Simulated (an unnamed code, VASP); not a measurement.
## MgSe3 in VASP and in the unnamed code

```xyz
8
Lattice="6.7044 0.0000 0.0000 -3.3522 5.8062 0.0000 0.0000 0.0000 3.4723" Properties=species:S:1:pos:R:3 pbc="T T T"
Mg    0.0000    3.8708    1.7361
Mg    3.3522    1.9354    1.7361
Se    1.1174    1.9354    0.6361
Se   -2.2348    3.8708    0.6361
Se    4.4696    0.0000    0.6361
Se   -1.1174    1.9354    2.8361
Se    2.2348    3.8708    2.8361
Se    2.2348    0.0000    2.8361
```

Alike in both runs: task relaxation of cell and atoms; functional PBE; k mesh 3 × 3 × 6; occupations gaussian, width 0.1 eV; no spin polarisation.

|  | VASP | unnamed code |
| --- | --- | --- |
| version | VASP 6.6.1 | unnamed code |
| potentials or method | VASP PAW PBE potentials, release 64 (Mg, Se), cutoff 600 eV | scalar-relativistic, plane waves, PAW |
| valence electrons in the cell | 40 | 116 |

|  | VASP | unnamed code | unnamed code less VASP |
| --- | --- | --- | --- |
| gap on the k mesh at the Fermi level, each at its own relaxed structure (eV) | none | none | - |
| relaxed volume (Å³/atom) | 31.37 | 31.64 | +0.267 |
| relaxed cell length with the largest relative difference (Å) | 7.859 | 7.883 | +0.0239 |

A gap of «none» marks a metal or a gap that the smearing closes. VASP's potentials hold 40 valence electrons a cell and the unnamed code's 116, so a difference there can come from the potentials and not from the codes.

The k mesh is coarse, so the values compare programs but aren't converged. Noted on VASP's run: the volume moved by over 15 %.

Time and hardware:

|  | VASP | unnamed code |
| --- | --- | --- |
| wall time | not given | 6.3 min |
| run on | 1 core | 1 thread |
| processor | AMD EPYC 9R45 (Zen 5) | Intel Xeon at 2.5 GHz (Skylake/Cascade Lake) |
| launch command | `mpirun -np 1 vasp_std > vasp.out` | `dft run input.yaml --threads 1 --pin off --max-ram 2560MiB --backend cpu --events-out ev --progress --plain --runs-dir out` |

Each time is that of a single run on a host shared with other jobs, which can slow it. The unnamed code's time covers its whole relaxation, of 16 steps. The unnamed code was a development build.
